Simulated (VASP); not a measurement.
Here is a VASP 6.6.1 calculation.

The input INCAR:

```
ALGO = Normal
EDIFF = 1E-6
ENCUT = 500
GGA = PE
GGA_COMPAT = False
ISIF = 2
ISMEAR = -1
LASPH = True
LCHARG = False
LREAL = False
LWAVE = False
NBANDS = 10
NELM = 120
PREC = Accurate
SIGMA = 0.05
```

The input KPOINTS:

```
k-points
0
Gamma
  15 15 15
```

File POSCAR:

```
Cl
1.0
    0.0000000000      2.2193463455      2.2193463455
    2.2193463455      0.0000000000      2.2193463455
    2.2193463455      2.2193463455      0.0000000000
Cl
1
Direct
    0.0000000000      0.0000000000      0.0000000000
```

Potentials or basis: VASP PAW PBE potentials, release 64 (Cl).

The run is started by

```bash
$ cat potpaw_PBE.64/Cl/POTCAR > POTCAR
$ mpirun -np 1 vasp_std > vasp.out
```

(1) Estimate the pressure.

(2) Predict the band gap on the k mesh.

Answers

(1) -0.9 GPa.

(2) zero (an odd number of electrons rules out a gap without spin polarisation).

Caveat: an odd number of electrons without spin polarisation forces a metal; a magnetic or distorted state may lie lower.

Cost: the PBE single point behind this took 7.4 s of wall time on one MPI rank of Intel Xeon 8481C. The host was shared with other jobs, which can slow a run.
